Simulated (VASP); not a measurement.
# ZnS (R3m) in VASP: single point with PBEsol

Aim: the single point of ZnS with PBEsol.

Program: VASP 6.6.1. These are calculated values, not measurements. Logs are shortened: lines on timing, memory, paths and dates and some standing lists are left out, and cuts for length are marked.

### 1 The cell of the first run

It takes space group R3m (No. 160, trigonal). Conventional cell: a = 3.846 Å, b = 3.846 Å, c = 28.348 Å, α = 90.00°, β = 90.00°, γ = 120.00°. Zn (site symmetry 3m) has 4 S at 2.36 Å within 3.1 Å. Within 3.1 Å of Zn (site symmetry 3m) lie 4 S at 2.36 Å. Within 3.1 Å of Zn (site symmetry 3m) lie 4 S at 2.36 Å. S (site symmetry 3m) has 4 Zn at 2.36 Å within 3.1 Å. S (site symmetry 3m) has 4 Zn at 2.36 Å within 3.1 Å. S (site symmetry 3m) has 4 Zn at 2.36 Å within 3.1 Å.

### 2 Single point, PBEsol

POSCAR

```
ZnS
1.0
    1.9231070198      1.1103063572      9.4492380393
   -1.9231070198      1.1103063572      9.4492380393
    0.0000000000     -2.2206127094      9.4492380399
Zn S
3 3
Direct
    0.0000337515      0.0000337515      0.0000337515
    0.7777459705      0.7777459705      0.7777459705
    0.5554676347      0.5554676347      0.5554676347
    0.9167049405      0.9167049405      0.9167049405
    0.4721473926      0.4721473926      0.4721473926
    0.6945743103      0.6945743103      0.6945743103
```

INCAR.step1

```
SYSTEM = ZnS
  ALGO = Normal
  EDIFF = 1E-6
  ENCUT = 520
  GGA = PS
  ISIF = 2
  ISMEAR = 0
  KPAR = 4
  LASPH = .True.
  LCHARG = .True.
  LREAL = .False.
  LWAVE = .False.
  NBANDS = 36
  NELM = 100
  PREC = Accurate
  SIGMA = 0.02
```

KPOINTS.step1

```
k-points
0
Gamma
  12 12 12
  0 0 0
```

INCAR.step2

```
SYSTEM = ZnS
  ALGO = Normal
  EDIFF = 1E-6
  ENCUT = 520
  GGA = PS
  ICHARG = 11
  ISIF = 2
  ISMEAR = -5
  KPAR = 4
  LASPH = .True.
  LCHARG = .False.
  LORBIT = 11
  LREAL = .False.
  LWAVE = .False.
  NEDOS = 2001
  NELM = 100
  PREC = Accurate
  SIGMA = 0.02
```

KPOINTS.step2

```
k-points
0
Gamma
  18 18 18
  0 0 0
```

Potentials or basis: VASP PAW PBE potentials, release 64 (Zn, S).

The run is started by

```
cat potpaw_PBE.64/Zn/POTCAR potpaw_PBE.64/S/POTCAR > POTCAR
cp INCAR.step1 INCAR
cp KPOINTS.step1 KPOINTS
mpirun -np 4 vasp_std > vasp.out
cp INCAR.step2 INCAR
cp KPOINTS.step2 KPOINTS
mpirun -np 4 vasp_std > vasp.out
```

OUTCAR:

```text
SYSTEM = ZnS
   EDIFF = 1E-6
   ENCUT = 520
   GGA = PS
   ICHARG = 11
   ISIF = 2
   ISMEAR = -5
   LASPH = .True.
   LORBIT = 11
   LREAL = .False.
   NELM = 100
   PREC = Accurate

 ion  position               nearest neighbor table
   1  0.000  0.000  0.000-   6 2.36   6 2.36   6 2.36   4 2.36
   2  0.778  0.778  0.778-   5 2.36   5 2.36   5 2.36   6 2.36
   3  0.555  0.555  0.555-   4 2.36   4 2.36   4 2.36   5 2.36
   4  0.917  0.917  0.917-   3 2.36   3 2.36   3 2.36   1 2.36
   5  0.472  0.472  0.472-   2 2.36   2 2.36   2 2.36   3 2.36
   6  0.695  0.695  0.695-   1 2.36   1 2.36   1 2.36   2 2.36

  LATTYP: Found a trigonal (rhomboedric) cell.
 ALAT       =     9.7066585569
 COS(alpha) =     0.9214949859

  Lattice vectors:

 A1 = (   1.9231070198,   1.1103063572,   9.4492380393)
 A2 = (  -1.9231070198,   1.1103063572,   9.4492380393)
 A3 = (   0.0000000000,  -2.2206127094,   9.4492380399)

Analysis of symmetry for initial positions (statically):
=====================================================================
 Subroutine PRICEL returns:
 Original cell was already a primitive cell.

 Routine SETGRP: Setting up the symmetry group for a
 trigonal (rhombohedral) supercell.

 Subroutine GETGRP returns: Found  6 space group operations
 (whereof  6 operations were pure point group operations)
 out of a pool of 12 trial point group operations.

The static configuration has the point symmetry C_3v.

Analysis of symmetry for dynamics (positions and initial velocities):
=====================================================================
 Subroutine PRICEL returns:
 Original cell was already a primitive cell.

 Routine SETGRP: Setting up the symmetry group for a
 trigonal (rhombohedral) supercell.

 Subroutine GETGRP returns: Found  6 space group operations
 (whereof  6 operations were pure point group operations)
 out of a pool of 12 trial point group operations.

The dynamic configuration has the point symmetry C_3v.

 Subroutine INISYM returns: Found  6 space group operations
 (whereof  6 operations are pure point group operations),
 and found     1 'primitive' translations

----------------------------------------------------------------------------------------

                                     Primitive cell

  volume of cell :     121.0582

[... 110 lines left out ...]
   NUPDOWN=      -1.0000    fix difference up-down
   EMIN   =  10.00;   EMAX   =-10.00  energy-range for DOS
   EFERMI =   0.00;   METHOD = LEGACY
   ISMEAR =    -5;   SIGMA  =   0.02  broadening in eV -4-tet -1-fermi 0-gaus
   EFERMI_NEDOS =   21; number of points for ismear=-14 and -15
   IALGO  =     38    algorithm
   IMIX   =      4    mixing-type and parameters
     AMIX     =   0.40;   BMIX     =  1.00
     AMIX_MAG =   1.60;   BMIX_MAG =  1.00
  volume/ion in A,a.u.               =      20.18       136.16
  Fermi-wavevector in a.u.,A,eV,Ry     =   1.250858  2.363779 21.288294  1.564646
  Thomas-Fermi vector in A             =   2.384833
   LORBIT       =     11    0 simple, 1 ext, 2 COOP (PROOUT), +10 PAW based schemes
   GGA     = PS    functional components
   LHFCALC =     F    Hartree Fock is set to
   AEXX    =    0.0000 exact exchange contribution
   IVDW    =     0    specifies the selected vdW correction
   LEPSILON=     F    determine dielectric tensor
   LRPA    =     F    only Hartree local field effects (RPA)
 non-spin polarized calculation
 Fermi weights with tetrahedron method with Bloechl corrections
  energy-cutoff  :      520.00
  volume of cell :      121.06
 maximum number of plane-waves:      3287

 number of electron      54.0000003 magnetization

 Free energy of the ion-electron system (eV)
  ---------------------------------------------------
  ext. energy  EPLUGINS =         0.00000000
  ---------------------------------------------------
  free energy    TOTEN  =       -22.70060961 eV

  energy without entropy =      -22.70060961  energy(sigma->0) =      -22.70060961

 E-fermi :   1.8257     XC(G=0):  -9.7394

 val. band max:        1.8178719343   @ k =   0.0000   0.0000   0.0000
 cond. band min:       3.7440037896   @ k =   0.0000   0.0000   0.0000
 fundamental gap:      1.9261318553
 Fermi energy:         1.8257431808

 k-point     1 :       0.0000    0.0000    0.0000
  band No.  band energies     occupation
      1     -11.1984      2.00000
      2     -10.5547      2.00000
      3     -10.5461      2.00000
      4      -4.4687      2.00000
      5      -4.4617      2.00000
      6      -4.4617      2.00000
[... 829 lines left out ...]
     31       7.1979      0.00000
     32       7.5903      0.00000

 [... further k-points ...]

------------------------ aborting loop because EDIFF is reached ----------------------------------------

  FORCE on cell =-STRESS in cart. coord.  units (eV):
  Direction    XX          YY          ZZ          XY          YZ          ZX
  --------------------------------------------------------------------------------------
  -------------------------------------------------------------------------------------
  Total       -2.4835686     -2.4835686     -2.5022448      0.0000000      0.0000000      0.0000000
  in kB      -32.8694491    -32.8694491    -33.1166236      0.0000000      0.0000000      0.0000000
  external PRESSURE =     -32.9518406 kB  Pullay stress =       0.0000000 kB

 VOLUME and BASIS-vectors are now :
 -----------------------------------------------------------------------------
  energy-cutoff  :      520.00
  volume of cell :      121.06
      direct lattice vectors                 reciprocal lattice vectors
     1.923107020  1.110306357  9.449238039     0.259995931  0.150108721  0.035276213
    -1.923107020  1.110306357  9.449238039    -0.259995931  0.150108721  0.035276213
     0.000000000 -2.220612709  9.449238040     0.000000000 -0.300217441  0.035276213

 POSITION                                       TOTAL-FORCE (eV/Angst)
 -----------------------------------------------------------------------------------
      0.00000      0.00000      0.00096         0.000000      0.000000      0.000357
      0.00000      0.00000     22.04732         0.000000     -0.000000     -0.000684
      0.00000      0.00000     15.74624         0.000000      0.000000      0.000020
      0.00000      0.00000     25.98649         0.000000     -0.000000     -0.002003
      0.00000      0.00000     13.38430         0.000000      0.000000      0.001431
      0.00000      0.00000     19.68959         0.000000      0.000000      0.000880
 -----------------------------------------------------------------------------------
    total drift:                                0.000000      0.000000     -0.000733

  FREE ENERGIE OF THE ION-ELECTRON SYSTEM (eV)
  ---------------------------------------------------
  free  energy   TOTEN  =       -22.7006096090 eV

  energy  without entropy=      -22.7006096090  energy(sigma->0) =      -22.70060961

 total charge

# of ion       s       p       d       tot
------------------------------------------
    1        0.519   0.462   9.796  10.777
    2        0.519   0.464   9.796  10.779
    3        0.518   0.462   9.796  10.775
    4        1.310   2.399   0.000   3.709
    5        1.310   2.399   0.000   3.709
    6        1.310   2.399   0.000   3.709
--------------------------------------------------
tot          5.485   8.585  29.388  43.458
```

OUTCAR.step1:

```text
SYSTEM = ZnS
   EDIFF = 1E-6
   ENCUT = 520
   GGA = PS
   ISIF = 2
   ISMEAR = 0
[... 1173 lines left out ...]
      0.00000      0.00000     15.74624         0.000000      0.000000      0.000450
      0.00000      0.00000     25.98649         0.000000     -0.000000     -0.002559
      0.00000      0.00000     13.38430         0.000000      0.000000      0.001856
      0.00000      0.00000     19.68959         0.000000      0.000000      0.000789
 -----------------------------------------------------------------------------------
    total drift:                                0.000000      0.000000      0.000232

  FREE ENERGIE OF THE ION-ELECTRON SYSTEM (eV)
  ---------------------------------------------------
  free  energy   TOTEN  =       -22.7005794129 eV

  energy  without entropy=      -22.7005794129  energy(sigma->0) =      -22.70057941
```

OSZICAR.step1:

```text
N       E                     dE             d eps       ncg     rms          rms(c)
DAV:   1     0.407814349813E+03    0.40781E+03   -0.25250E+04 13608   0.180E+03
DAV:   2     0.259836771177E+02   -0.38183E+03   -0.36713E+03 13668   0.396E+02
DAV:   3    -0.220247641884E+02   -0.48008E+02   -0.47380E+02 15248   0.135E+02
DAV:   4    -0.238799770165E+02   -0.18552E+01   -0.18484E+01 16588   0.265E+01
DAV:   5    -0.239080336314E+02   -0.28057E-01   -0.28043E-01 16432   0.331E+00    0.111E+01
DAV:   6    -0.226950939290E+02    0.12129E+01   -0.28427E+00 19400   0.425E+01    0.860E+00
DAV:   7    -0.227249745199E+02   -0.29881E-01   -0.23270E+00 15084   0.734E+00    0.353E+00
DAV:   8    -0.227009744861E+02    0.24000E-01   -0.94125E-02 17884   0.308E+00    0.857E-01
DAV:   9    -0.227002124158E+02    0.76207E-03   -0.26075E-02 18112   0.214E+00    0.260E-01
DAV:  10    -0.227003746146E+02   -0.16220E-03   -0.15768E-03 19040   0.488E-01    0.164E-01
DAV:  11    -0.227005986262E+02   -0.22401E-03   -0.48232E-04 15280   0.418E-01    0.110E-01
DAV:  12    -0.227005766576E+02    0.21969E-04   -0.17822E-04 16804   0.370E-01    0.230E-02
DAV:  13    -0.227005762039E+02    0.45370E-06   -0.34510E-05 18056   0.605E-02    0.121E-02
DAV:  14    -0.227005789571E+02   -0.27532E-05   -0.62214E-06 15132   0.323E-02    0.635E-03
DAV:  15    -0.227005794129E+02   -0.45584E-06   -0.16870E-06 11640   0.267E-02
   1 F= -.22700579E+02 E0= -.22700579E+02  d E =-.291820E-17
```

Run time: 70 min. Hardware: 4 MPI ranks of Oxide Virtual Turin-like, shared host; peak memory 2 GiB.

Results:

```
Valence electrons inside the program's atomic spheres : Zn 10.78; S 3.71
```

Caveat: the PAW data sets were made with another functional, which shifts forces and pressure a little.
